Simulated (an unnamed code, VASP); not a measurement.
**MgZn2TeS2 in VASP and in the unnamed code**

```
Mg Zn Te S
1.0
     4.43960    0.00000    0.00000
     0.00000    4.43960    0.00000
     0.00000    0.00000    5.64545
Mg Zn Te S
1 2 1 2
Cartesian
  0.0000 0.0000 2.8227
  2.2198 2.2198 4.0713
  2.2198 2.2198 1.5741
  0.0000 0.0000 0.0000
  2.2198 0.0000 0.0000
  0.0000 2.2198 0.0000
```

Change from the starting cell: species swapped into the CeSi2Mo2C type (P4/mmm, No. 123).

Alike in both runs: task relaxation of cell and atoms; functional PBE; k mesh 4 × 4 × 4; occupations gaussian, width 0.1 eV; no spin polarisation.

|  | VASP | unnamed code |
| --- | --- | --- |
| version | VASP 6.6.1 | unnamed code |
| potentials or method | VASP PAW PBE potentials, release 64 (Mg, Zn, Te, S), cutoff 600 eV | scalar-relativistic, plane waves, PAW |
| valence electrons in the cell | 44 | 62 |

```tsv
	VASP	unnamed code	unnamed code less VASP
gap on the k mesh at the Fermi level, each at its own relaxed structure (eV)	none	none	-
relaxed volume (Å³/atom)	25.39	25.39	+0.004
relaxed length of the cell vector where the two differ most in proportion (Å)	5.324	5.315	-0.0091
```

A gap of «none» marks a metal or a gap that the smearing closes. VASP's potentials hold 44 valence electrons a cell and the unnamed code's 62, so a difference there can come from the potentials and not from the codes.

Neither program's run includes spin-orbit coupling. Noted on VASP's run: the volume moved by over 15 %.

How long it took:

- unnamed code: 57 s of wall time on 1 thread of an Arm Neoverse V2, started by `dft run input.yaml --threads 1 --pin off --max-ram 2560MiB --backend cpu --events-out ev --progress --plain --runs-dir out`.

Each time is that of a single run on a shared host, so it is rough. The unnamed code's time covers its whole relaxation, of 11 steps. The unnamed code was a development build. These times show the scale of the cost.
